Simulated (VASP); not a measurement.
Here is a VASP 6.6.1 calculation.

The input INCAR:

```
  PREC = Accurate
  ENCUT = 600
  EDIFF = 1E-6
  ISMEAR = -1
  SIGMA = 0.05
  LREAL = F
  LASPH = T
  NELM = 80
  ALGO = Normal
  ISIF = 3
  LWAVE = F
  LCHARG = F
  GGA = PS
  IVDW = 12
  IBRION = 2
  NSW = 60
  EDIFFG = -0.01
```

Contents of KPOINTS:

```
regular mesh
0
Gamma
  5 5 5
```

File POSCAR:

```
SnO2
1.0
    5.1752560000      0.0000000000      0.0000000000
    0.0000000000      5.1752560000      0.0000000000
    0.0000000000      0.0000000000      5.1752560000
Sn O
4 8
Direct
    0.0000000000      0.0000000000      0.0000000000
    0.5000000000      0.0000000000      0.5000000000
    0.5000000000      0.5000000000      0.0000000000
    0.0000000000      0.5000000000      0.5000000000
    0.6610980000      0.8389020000      0.1610980000
    0.8389020000      0.1610980000      0.6610980000
    0.1610980000      0.6610980000      0.8389020000
    0.3389020000      0.3389020000      0.3389020000
    0.6610980000      0.6610980000      0.6610980000
    0.8389020000      0.3389020000      0.1610980000
    0.1610980000      0.8389020000      0.3389020000
    0.3389020000      0.1610980000      0.8389020000
```

Potentials or basis: VASP PAW PBE potentials, release 64 (Sn_d, O).

Command:

```sh
$ cat potpaw_PBE.64/Sn_d/POTCAR potpaw_PBE.64/O/POTCAR > POTCAR
$ mpirun -np 1 vasp_std > vasp.out
```

**Question.** Predict the dispersion energy per atom.

**Answer.** -0.209 eV.

**Question.** What does it give for the band gap on the k mesh?

**Answer.** 0.98 eV (least direct gap 1.06 eV).

**Question.** Estimate the relaxed volume.

**Answer.** 11.00 Å³/atom.

Step by step:
```
step  energy change (eV)  largest force (eV/Å)  pressure (GPa)  volume (Å³)
   1              0.0000                0.0230           -9.58       138.61
   2              0.0667                0.0914           13.49       125.21
   3             -0.2067                0.0256           -0.10       132.11
   4             -0.2067                0.0267            0.10       131.98
   5             -0.2069                0.0220           -0.12       132.10
   6             -0.2070                0.0195           -0.23       132.17
   7             -0.2071                0.0173           -0.19       132.14
   8             -0.2074                0.0110           -0.12       132.08
   9             -0.2076                0.0008            0.07       131.94
```

Caveat: the PAW data sets were made with another functional, which shifts forces and pressure a little; spin-orbit coupling is left out, which moves the levels of the heavy elements; an odd mesh through Γ misses points on the zone boundary, where band edges can lie.

Timing: the PBEsol+D3(BJ) cell relaxation behind this (12 atoms in its input) took 5.7 min of wall time on one MPI rank of Intel Xeon 6975P-C (Granite Rapids). The host was shared, so the time is rough.
